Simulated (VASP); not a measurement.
Set up this calculation in VASP 6.6.1, as the native input.

```
Task                   : single point
Functional             : PBE
Potentials or basis    : VASP PAW PBE potentials, release 64 (Cd_sv_GW, Cl, O)
Cutoff                 : 700 eV
k mesh                 : 3 × 3 × 3
Occupations            : gaussian, width 0.1 eV
Spin                   : collinear spin, ferromagnetic start
Starting moments       : [0.0, 0.0, 0.0, 0.0, 0.0, 0.0, 1.0] μB
Dipole correction      : no
Further INCAR settings : ALGO = Normal; EDIFF = 1e-06; NBANDS = 56
```

The structure of Cd3Cl3O lies in POSCAR:

```
Cd3Cl3O
1.0
    3.9102103844      2.2575610180      3.1171858600
   -3.9102103844      2.2575610180      3.1171858600
    0.0000000000     -4.5151220360      3.1171858600
Cd Cl O
3 3 1
Direct
    0.5082703832      0.0699757562      0.5082703832
    0.5082703832      0.5082703832      0.0699757562
    0.0699757562      0.5082703832      0.5082703832
    0.9851847498      0.9851847498      0.4821523489
    0.4821523489      0.9851847498      0.9851847498
    0.9851847498      0.4821523489      0.9851847498
    0.4624469967      0.4624469967      0.4624469967
```

The input as run:

INCAR

```
SYSTEM = Cd3Cl3O
  PREC = Accurate
  ENCUT = 700
  EDIFF = 1E-6
  ISMEAR = 0
  SIGMA = 0.1
  LREAL = .FALSE.
  LASPH = .TRUE.
  NELM = 200
  ALGO = Normal
  ISIF = 2
  LWAVE = .FALSE.
  LCHARG = .FALSE.
  ISPIN = 2
  MAGMOM = 0 0 0 0 0 0 1
  LORBIT = 11
  GGA = PE
  NBANDS = 56
  GGA_COMPAT = .FALSE.
```

KPOINTS

```
Automatic mesh
0
G
  3 3 3
  0 0 0
```

Potentials or basis: VASP PAW PBE potentials, release 64 (Cd_sv_GW, Cl, O).

Launch:

```sh
$ cat potpaw_PBE.64/Cd_sv_GW/POTCAR potpaw_PBE.64/Cl/POTCAR potpaw_PBE.64/O/POTCAR > POTCAR
$ mpirun -np 1 vasp_std > vasp.out
```

It gave:

```
Pressure                                              : 0.2 GPa
Largest force                                         : 0.068 eV/Å
Net moment                                            : 0.00 μB per cell
Valence electrons inside the program's atomic spheres : Cd 17.61; Cl 5.10; O 4.89
```

Caveat: the k points lie up to 0.38 Å⁻¹ apart.

Wall time 2.3 min on 1 thread of Intel(R) Xeon(R) 6975P-C (Granite Rapids), on a shared host, peak memory 0.48 GiB.
